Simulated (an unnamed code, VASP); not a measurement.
## Bi2F3: VASP beside the unnamed code

Contents of INCAR:

```
PREC = Accurate
ENCUT = 600
EDIFF = 1E-6
ISMEAR = 0
SIGMA = 0.1
LREAL = False
LASPH = True
NELM = 100
ALGO = Normal
ISIF = 3
LWAVE = False
LCHARG = False
GGA = PE
IBRION = 2
NSW = 90
EDIFFG = -0.04
```

File KPOINTS:

```
regular mesh
0
Gamma
  3 3 3
```

POSCAR

```
Bi2F3
1.0
    3.1123290475      1.7969040133      5.6649062467
   -3.1123290475      1.7969040133      5.6649062467
    0.0000000000     -3.5938080268      5.6649062467
Bi F
4 6
Direct
    0.8521800000      0.8521800000      0.8521800000
    0.6478200000      0.6478200000      0.6478200000
    0.1478200000      0.1478200000      0.1478200000
    0.3521800000      0.3521800000      0.3521800000
    0.0562500000      0.4437500000      0.7500000000
    0.7500000000      0.0562500000      0.4437500000
    0.4437500000      0.7500000000      0.0562500000
    0.9437500000      0.5562500000      0.2500000000
    0.2500000000      0.9437500000      0.5562500000
    0.5562500000      0.2500000000      0.9437500000
```

Input for the unnamed code:

```yaml
crystal:
  lattice:
    - [3.1123290475, 1.7969040133, 5.6649062467]
    - [-3.1123290475, 1.7969040133, 5.6649062467]
    - [0.0, -3.5938080268, 5.6649062467]
  atoms:
    - { symbol: Bi, position: [0.85218, 0.85218, 0.85218] }
    - { symbol: Bi, position: [0.64782, 0.64782, 0.64782] }
    - { symbol: Bi, position: [0.14782, 0.14782, 0.14782] }
    - { symbol: Bi, position: [0.35218, 0.35218, 0.35218] }
    - { symbol: F, position: [0.05625, 0.44375, 0.75] }
    - { symbol: F, position: [0.75, 0.05625, 0.44375] }
    - { symbol: F, position: [0.44375, 0.75, 0.05625] }
    - { symbol: F, position: [0.94375, 0.55625, 0.25] }
    - { symbol: F, position: [0.25, 0.94375, 0.55625] }
    - { symbol: F, position: [0.55625, 0.25, 0.94375] }
basis:
  ecutwfc: 420
kpoints:
  mp_grid: { grid: [3, 3, 3] }
hamiltonian:
  xc: pbe
scf:
  occupations: { method: gaussian, width: 0.1 }
  lower_state_search: "off"
output:
  forces: true
  stress: true
  eigenvalues: true
relax:
  adjacent_minimum: "off"
  f_tol: 0.04
  max_steps: 70
  cell: { stress_tol: 0.4 }
```

Alike in both runs: task relaxation of cell and atoms; functional PBE; k mesh 3 × 3 × 3; occupations gaussian, width 0.1 eV; no spin polarisation.

|  | VASP | unnamed code |
| --- | --- | --- |
| version | VASP 6.6.1 | unnamed code |
| potentials or method | VASP PAW PBE potentials, release 64 (Bi_d, F) | scalar-relativistic, plane waves, PAW |
| plane-wave cutoff (eV) | 600 | 420 |
| valence electrons in the cell | 102 | 102 |

VASP gave:

- gap on the k mesh at the Fermi level, each at its own relaxed structure (eV): none
- relaxed volume (Å³/atom): 19.92
- relaxed length of the cell vector where the two differ most in proportion (Å): 6.116

Q: What did the unnamed code give for the same quantities?

A: gap on the k mesh at the Fermi level, each at its own relaxed structure (eV): none; relaxed volume (Å³/atom): 20.26; relaxed length of the cell vector where the two differ most in proportion (Å): 6.134.

A gap of «none» marks a metal or a gap that the smearing closes.

The k mesh is coarse, so the values compare programs but aren't converged. Spin-orbit coupling is off throughout.

How long it took:

|  | VASP | unnamed code |
| --- | --- | --- |
| wall time | not given | 62 s |
| run on | 1 core | 1 thread |
| processor | Intel Xeon 6975P-C (Granite Rapids) | Intel Xeon 6975P-C (Granite Rapids) |
| launch command | `mpirun -np 1 vasp_std > vasp.out` | `dft run input.yaml --threads 1 --pin off --max-ram 2560MiB --backend cpu --events-out ev --progress --plain --runs-dir out` |

Each time is that of a single run on a host shared with other jobs, which can slow it. The unnamed code's time covers its whole relaxation, of 24 steps. The unnamed code was a development build.
